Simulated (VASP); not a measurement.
Here is a VASP 6.6.1 calculation.

Contents of INCAR:

```
SYSTEM = AlNi
PREC = Accurate
ENCUT = 600
EDIFF = 1E-6
ISMEAR = 0
SIGMA = 0.1
LREAL = .False.
LASPH = .True.
NELM = 120
ALGO = Normal
ISIF = 2
LWAVE = .False.
LCHARG = .True.
GGA = CA
LELF = .True.
LVHAR = .True.
NBANDS = 14
GGA_COMPAT = .False.
```

Contents of KPOINTS:

```
Automatic mesh
0
Gamma
  6 6 6
  0 0 0
```

POSCAR

```
AlNi
1.0
    2.8600000000      0.0000000000      0.0000000000
    0.0000000000      2.8600000000      0.0000000000
    0.0000000000      0.0000000000      2.8600000000
Ni Al
1 1
Direct
    0.0000000000      0.0000000000      0.0000000000
    0.5000000000      0.5000000000      0.5000000000
```

Potentials or basis: VASP PAW LDA potentials, release 64 (Ni, Al).

Launch:

```console
$ cat potpaw_LDA.64/Ni/POTCAR potpaw_LDA.64/Al/POTCAR > POTCAR
$ mpirun -np 1 vasp_std > vasp.out
```

Problem. Predict the pressure.

Solution. -4.4 GPa.

Problem. Estimate the band gap on the k mesh.

Solution. Zero (an odd number of electrons rules out a gap without spin polarisation).

Caveat: the k points lie up to 0.37 Å⁻¹ apart, too coarse for converged energies and pressures of a metal. Spin polarisation is off, so any magnetic state and its effect on volume and gap are missing.

The LDA single point behind this (2 atoms in its input) took 6.9 s of wall time on one MPI rank of Intel Xeon 8481C. The host was shared, so the time is rough.
